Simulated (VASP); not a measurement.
# WS2 (R3m) in VASP: a series of runs

WS2 is run at these levels: PBEsol; tasks: single point, relaxation of shape and atoms at fixed volume.

Program: VASP 6.6.1. These are calculated values, not measurements. Logs are shortened: lines on timing, memory, paths and dates and some standing lists are left out, and cuts for length are marked.

## (1) The cell of the first run

It takes space group R3m (No. 160, trigonal). Conventional cell: a = 3.147 Å, b = 3.147 Å, c = 19.126 Å, α = 90.00°, β = 90.00°, γ = 120.00°. W (site symmetry 3m) has 6 S at 2.40 Å and 6 W at 3.15 Å within 3.2 Å. S (site symmetry 3m) has 3 W at 2.40 Å and 7 S at 3.13 to 3.15 Å within 3.2 Å. S (site symmetry 3m) has 3 W at 2.40 Å and 7 S at 3.13 to 3.15 Å within 3.2 Å.

## (2) Single point, PBEsol

Input file INCAR:

```
ALGO     = Normal         # electronic algorithm
EDIFF    = 1E-6           # SCF threshold, eV
ENCUT    = 520            # plane-wave cutoff, eV
GGA      = PS             # functional
ISIF     = 2              # what is computed and relaxed
ISMEAR   = 0              # smearing method
LASPH    = True           # aspherical terms in the spheres
LCHARG   = True           # write CHGCAR
LELF     = True           # ELF
LREAL    = False          # projectors in reciprocal space
LVHAR    = True         
LWAVE    = False          # write WAVECAR
NBANDS   = 20             # bands
NELM     = 60             # most SCF steps
PREC     = Accurate       # precision mode
SIGMA    = 0.01           # smearing width, eV
```

Input file KPOINTS:

```
k-points
0
Gamma
  12 12 12
```

Input file POSCAR:

```
WS2
1.0
    1.5736835530      0.9085666229      6.3753987909
   -1.5736835530      0.9085666229      6.3753987909
    0.0000000000     -1.8171332458      6.3753987909
W S
1 2
Direct
   -0.0006714431     -0.0006714431     -0.0006714431
    0.7479030709      0.7479030709      0.7479030709
    0.5840683723      0.5840683723      0.5840683723
```

Potentials or basis: VASP PAW PBE potentials, release 64 (W_sv, S).

Run with:

```
$ cat potpaw_PBE.64/W_sv/POTCAR potpaw_PBE.64/S/POTCAR > POTCAR
$ mpirun -np 1 vasp_std > vasp.out
```

OUTCAR:

```text
EDIFF = 1E-6
   ENCUT = 520
   GGA = PS
   ISIF = 2
   ISMEAR = 0
   LASPH = True
   LREAL = False
   NELM = 60
   PREC = Accurate

 ion  position               nearest neighbor table
   1  0.999  0.999  0.999-   2 2.40   2 2.40   2 2.40   3 2.40   3 2.40   3 2.40
   2  0.748  0.748  0.748-   1 2.40   1 2.40   1 2.40
   3  0.584  0.584  0.584-   1 2.40   1 2.40   1 2.40

  LATTYP: Found a trigonal (rhomboedric) cell.
 ALAT       =     6.6293048637
 COS(alpha) =     0.8872987263

  Lattice vectors:

 A1 = (   1.5736835530,   0.9085666229,   6.3753987909)
 A2 = (  -1.5736835530,   0.9085666229,   6.3753987909)
 A3 = (   0.0000000000,  -1.8171332458,   6.3753987909)

Analysis of symmetry for initial positions (statically):
=====================================================================
 Subroutine PRICEL returns:
 Original cell was already a primitive cell.

 Routine SETGRP: Setting up the symmetry group for a
 trigonal (rhombohedral) supercell.

 Subroutine GETGRP returns: Found  6 space group operations
 (whereof  6 operations were pure point group operations)
 out of a pool of 12 trial point group operations.

The static configuration has the point symmetry C_3v.

Analysis of symmetry for dynamics (positions and initial velocities):
=====================================================================
 Subroutine PRICEL returns:
 Original cell was already a primitive cell.

 Routine SETGRP: Setting up the symmetry group for a
 trigonal (rhombohedral) supercell.

 Subroutine GETGRP returns: Found  6 space group operations
 (whereof  6 operations were pure point group operations)
 out of a pool of 12 trial point group operations.

The dynamic configuration has the point symmetry C_3v.

 Subroutine INISYM returns: Found  6 space group operations
 (whereof  6 operations are pure point group operations),
 and found     1 'primitive' translations

----------------------------------------------------------------------------------------

                                     Primitive cell

  volume of cell :      54.6931

  direct lattice vectors                    reciprocal lattice vectors
     1.573683553  0.908566623  6.375398791     0.317725885  0.183439125  0.052284311
[... 78 lines left out ...]
 SYSTEM =  unknown system
   PREC   = accura    normal or accurate (medium, high low for compatibility)
   ISTART =      0    job   : 0-new  1-cont  2-samecut
   ICHARG =      2    charge: 1-file 2-atom 10-const
   ISPIN  =      1    spin polarized calculation?
   LNONCOLLINEAR =      F non collinear calculations
   LSORBIT =      F    spin-orbit coupling
   LASPH  =      T    aspherical Exc in radial PAW
   ENCUT  =  520.0 eV  38.22 Ry    6.18 a.u.  12.33 12.33 12.33*2*pi/ulx,y,z
   NELM   =     60;   NELMIN=  2; NELMDL= -5     # of ELM steps
   EDIFF  = 0.1E-05   stopping-criterion for ELM
   LREAL  =      F    real-space projection
   EDIFFG = 0.1E-04   stopping-criterion for IOM
   NSW    =      0    number of steps for IOM
   IBRION =     -1    ionic relax: 0-MD 1-quasi-New 2-CG
   NFREE  =      0    steps in history (QN), initial steepest desc. (CG)
   ISIF   =      2    stress and relaxation
   ISYM   =      2    0-nonsym 1-usesym 2-fastsym
   POTIM  = 0.5000    time-step for ionic-motion
   TEBEG  =    0.0;   TEEND  =   0.0 temperature during run
   PSTRESS=    0.0 pullay stress
   NELECT =      26.0000    total number of electrons
   NUPDOWN=      -1.0000    fix difference up-down
   EMIN   =  10.00;   EMAX   =-10.00  energy-range for DOS
   EFERMI =   0.00;   METHOD = LEGACY
   ISMEAR =     0;   SIGMA  =   0.01  broadening in eV -4-tet -1-fermi 0-gaus
   EFERMI_NEDOS =   21; number of points for ismear=-14 and -15
   IALGO  =     38    algorithm
   IMIX   =      4    mixing-type and parameters
     AMIX     =   0.40;   BMIX     =  1.00
     AMIX_MAG =   1.60;   BMIX_MAG =  1.00
  volume/ion in A,a.u.               =      18.23       123.03
  Fermi-wavevector in a.u.,A,eV,Ry     =   1.277679  2.414463 22.211009  1.632463
  Thomas-Fermi vector in A             =   2.410265
   LORBIT       =      0    0 simple, 1 ext, 2 COOP (PROOUT), +10 PAW based schemes
   GGA     = PS    functional components
   LHFCALC =     F    Hartree Fock is set to
   AEXX    =    0.0000 exact exchange contribution
   IVDW    =     0    specifies the selected vdW correction
   LEPSILON=     F    determine dielectric tensor
   LRPA    =     F    only Hartree local field effects (RPA)
 non-spin polarized calculation
 Gauss-broadening in eV      SIGMA  =   0.01
  energy-cutoff  :      520.00
  volume of cell :       54.69
 maximum number of plane-waves:      1488
 NGX is ok and might be reduce to    50
   NGX = 25   NGY = 25   NGZ = 25

 number of electron      26.0000000 magnetization

 Free energy of the ion-electron system (eV)
  ---------------------------------------------------
  ext. energy  EPLUGINS =         0.00000000
  ---------------------------------------------------
  free energy    TOTEN  =       -25.27355702 eV

  energy without entropy =      -25.27355702  energy(sigma->0) =      -25.27355702

 E-fermi :   7.0789     XC(G=0): -10.9032

 val. band max:        6.9037456637   @ k =   0.5000   0.5000   0.5000
 cond. band min:       8.0707636340   @ k =  -0.1667   0.1667   0.0000
 fundamental gap:      1.1670179703
 Fermi energy:         7.0788994355

 k-point     1 :       0.0000    0.0000    0.0000
  band No.  band energies     occupation
      1     -67.5158      2.00000
      2     -31.7942      2.00000
      3     -31.6001      2.00000
      4     -31.6001      2.00000
      5      -8.5822      2.00000
      6      -6.6726      2.00000
[... 541 lines left out ...]
     19      15.1464      0.00000
     20      15.4807      0.00000

 [... further k-points ...]
[... 5 lines left out ...]
  --------------------------------------------------------------------------------------
  -------------------------------------------------------------------------------------
  Total        0.0350697      0.0350697      0.0446224      0.0000000      0.0000000      0.0000000
  in kB        1.0273298      1.0273298      1.3071660      0.0000000      0.0000000      0.0000000
  external PRESSURE =       1.1206085 kB  Pullay stress =       0.0000000 kB

 VOLUME and BASIS-vectors are now :
 -----------------------------------------------------------------------------
  energy-cutoff  :      520.00
  volume of cell :       54.69
      direct lattice vectors                 reciprocal lattice vectors
     1.573683553  0.908566623  6.375398791     0.317725885  0.183439125  0.052284311
    -1.573683553  0.908566623  6.375398791    -0.317725885  0.183439125  0.052284311
     0.000000000 -1.817133246  6.375398791     0.000000000 -0.366878251  0.052284311

 POSITION                                       TOTAL-FORCE (eV/Angst)
 -----------------------------------------------------------------------------------
      0.00000      0.00000     19.11335         0.000000      0.000000     -0.000315
      0.00000      0.00000     14.30454         0.000000     -0.000000      0.021088
      0.00000      0.00000     11.17101         0.000000     -0.000000     -0.020772
 -----------------------------------------------------------------------------------
    total drift:                               -0.000000      0.000000      0.000178

  FREE ENERGIE OF THE ION-ELECTRON SYSTEM (eV)
  ---------------------------------------------------
  free  energy   TOTEN  =       -25.2735570172 eV

  energy  without entropy=      -25.2735570172  energy(sigma->0) =      -25.27355702
```

OSZICAR:

```text
N       E                     dE             d eps       ncg     rms          rms(c)
DAV:   1     0.198175084280E+03    0.19818E+03   -0.13021E+04  7560   0.129E+03
DAV:   2    -0.160224224645E+02   -0.21420E+03   -0.20709E+03  8824   0.343E+02
DAV:   3    -0.264052140057E+02   -0.10383E+02   -0.10279E+02  9560   0.709E+01
DAV:   4    -0.265564181613E+02   -0.15120E+00   -0.15109E+00  9168   0.930E+00
DAV:   5    -0.265590784934E+02   -0.26603E-02   -0.26602E-02  9356   0.129E+00    0.280E+01
DAV:   6    -0.254624930998E+02    0.10966E+01   -0.53117E+00  8360   0.159E+01    0.113E+01
DAV:   7    -0.253265797325E+02    0.13591E+00   -0.12567E+00  8048   0.629E+00    0.538E+00
DAV:   8    -0.252752283035E+02    0.51351E-01   -0.25950E-01  8776   0.340E+00    0.120E+00
DAV:   9    -0.252738920075E+02    0.13363E-02   -0.12001E-02  9556   0.739E-01    0.546E-01
DAV:  10    -0.252735897777E+02    0.30223E-03   -0.44740E-03  8904   0.469E-01    0.537E-02
DAV:  11    -0.252735414990E+02    0.48279E-04   -0.54043E-04  8476   0.158E-01    0.579E-02
DAV:  12    -0.252735558501E+02   -0.14351E-04   -0.83503E-05  8660   0.710E-02    0.189E-02
DAV:  13    -0.252735569110E+02   -0.10609E-05   -0.13351E-05  8848   0.266E-02    0.508E-03
DAV:  14    -0.252735570172E+02   -0.10625E-06   -0.11447E-06  5668   0.704E-03
   1 F= -.25273557E+02 E0= -.25273557E+02  d E =-.189389-138
```

stdout:

```text
POSCAR found type information on POSCAR W S
 POSCAR found :  2 types and       3 ions
 scaLAPACK will be used
 -----------------------------------------------------------------------------
|                                                                             |
|                                                                             |
|     You enforced a specific xc type in the INCAR file but a different       |
|     I HOPE YOU KNOW WHAT YOU ARE DOING!                                     |
|                                                                             |
 -----------------------------------------------------------------------------

 LDA part: xc-table for (Slater+PW92), standard interpolation
 POSCAR, INCAR and KPOINTS ok, starting setup
 FFT: planning ... GRIDC
 FFT: planning ... GRID_SOFT
 FFT: planning ... GRID
 WAVECAR not read
 entering main loop
```

Run time: 8.5 min. Hardware: 1 thread of AMD EPYC 9R45 (Zen 5), shared host; peak memory 0.43 GiB.

Results:

```
Free energy            : -25.2736 eV
Pressure               : 0.1 GPa
Largest force          : 0.021 eV/Å
Band gap on the k mesh : 1.17 eV (least direct gap 1.94 eV)
```

Forces on the atoms (eV/Å):
```
W    0.000  0.000  0.000
S    0.000  0.000  0.021
S    0.000  0.000 -0.021
```

Levels at points of the mesh, in eV from the valence-band top:
| k point | band 9 | band 10 | band 11 | band 12 | band 13 | band 14 | band 15 | band 16 | band 17 | band 18 |
| --- | --- | --- | --- | --- | --- | --- | --- | --- | --- | --- |
| (0.00, 0.00, 0.00) | -3.36 | -2.10 | -2.10 | -1.67 | -1.11 | 2.43 | 2.43 | 2.69 | 2.69 | 4.84 |
| (0.50, 0.00, 0.00) | -5.17 | -3.98 | -2.50 | -1.65 | -1.57 | 2.50 | 2.78 | 3.75 | 4.15 | 4.52 |
| (0.50, 0.50, 0.00) | -4.92 | -3.93 | -2.97 | -1.78 | -1.42 | 2.47 | 2.93 | 3.36 | 4.51 | 5.00 |
| (0.50, 0.50, 0.50) | -3.37 | -3.37 | -2.08 | -2.08 | 0.00 | 2.49 | 2.49 | 2.60 | 2.60 | 5.08 |

Caveat: the PAW data sets were made with another functional, which shifts forces and pressure a little; spin-orbit coupling is left out, which moves the levels of the heavy elements. A k mesh can miss the band edges.

## (3) Relaxation of shape and atoms at fixed volume, PBEsol (17.67 Å³/atom)

This run uses another cell than the first one, of 17.67 Å³/atom.

Input file INCAR:

```
  ALGO = Normal
  EDIFF = 1E-6
  EDIFFG = -0.01
  ENCUT = 600
  GGA = PS
  IBRION = 2
  ISIF = 4
  ISMEAR = 0
  LASPH = T
  LCHARG = F
  LREAL = F
  LWAVE = F
  NELM = 80
  NSW = 50
  PREC = Accurate
  SIGMA = 0.02
```

KPOINTS is that of step 2.

Input file POSCAR:

```
WS2
1.0
    1.5579054220      0.8994571148      6.3061136314
   -1.5579054220      0.8994571148      6.3061136314
    0.0000000000     -1.7989142296      6.3061136314
W S
1 2
Direct
    0.0006715132      0.0006715132      0.0006715132
    0.2520369930      0.2520369930      0.2520369930
    0.4159914938      0.4159914938      0.4159914938
```

Potentials or basis: VASP PAW PBE potentials, release 64 (W_sv, S).

Run with:

```
$ cat potpaw_PBE.64/W_sv/POTCAR potpaw_PBE.64/S/POTCAR > POTCAR
$ mpirun -np 1 vasp_std > vasp.out
```

Run time: 70 min. Hardware: 1 thread of Oxide Virtual Turin-like, shared host; peak memory 0.53 GiB.

Results (log left out):

```yaml
Free_energy: -25.2711 eV
Energy_gained_by_relaxing: 8.4 meV/atom
Ionic_steps: 8
Pressure_after_relaxing: 0.7 GPa
Largest_force_after_relaxing: 0.005 eV/Å
Band_gap_on_the_k_mesh: 1.03 eV (least direct gap 1.95 eV)
```

Forces on the atoms (eV/Å):
```
W    0.000  0.000 -0.005
S    0.000  0.000  0.001
S    0.000  0.000  0.003
```

Step by step:
```
step  energy change (eV)  largest force (eV/Å)  pressure (GPa)  volume (Å³)
   1              0.0000                0.5997            5.51        53.02
   2             -0.0148                0.0530            2.16        53.02
   3             -0.0151                0.0291            2.57        53.02
   4             -0.0228                0.0225            1.62        53.02
   5             -0.0251                0.0174            0.75        53.02
   6             -0.0251                0.0182            0.78        53.02
   7             -0.0251                0.0121            0.67        53.02
   8             -0.0251                0.0048            0.72        53.02
```

Final structure:
```
CELL_PARAMETERS angstrom
1.57149 0.90730 6.19760
-1.57149 0.90730 6.19760
0.00000 -1.81459 6.19760
ATOMIC_POSITIONS crystal
W 0.00067 0.00067 0.00067
S 0.24968 0.24968 0.24968
S 0.41835 0.41835 0.41835
```

Levels at points of the mesh, in eV from the valence-band top:
| k point | band 10 | band 11 | band 12 | band 13 | band 14 | band 15 | band 16 | band 17 |
| --- | --- | --- | --- | --- | --- | --- | --- | --- |
| (0.00, 0.00, 0.00) | -2.20 | -2.20 | -1.56 | -1.27 | 2.32 | 2.32 | 2.61 | 2.61 |
| (0.50, 0.00, 0.00) | -4.10 | -2.57 | -1.72 | -1.70 | 2.42 | 2.66 | 3.69 | 3.98 |
| (0.50, 0.50, 0.00) | -4.02 | -3.16 | -1.91 | -1.52 | 2.38 | 2.83 | 3.25 | 4.46 |
| (0.50, 0.50, 0.50) | -3.48 | -2.17 | -2.17 | 0.00 | 2.40 | 2.40 | 2.48 | 2.48 |

Caveat: the PAW data sets were made with another functional, which shifts forces and pressure a little; spin-orbit coupling is left out, which moves the levels of the heavy elements. A k mesh can miss the band edges.
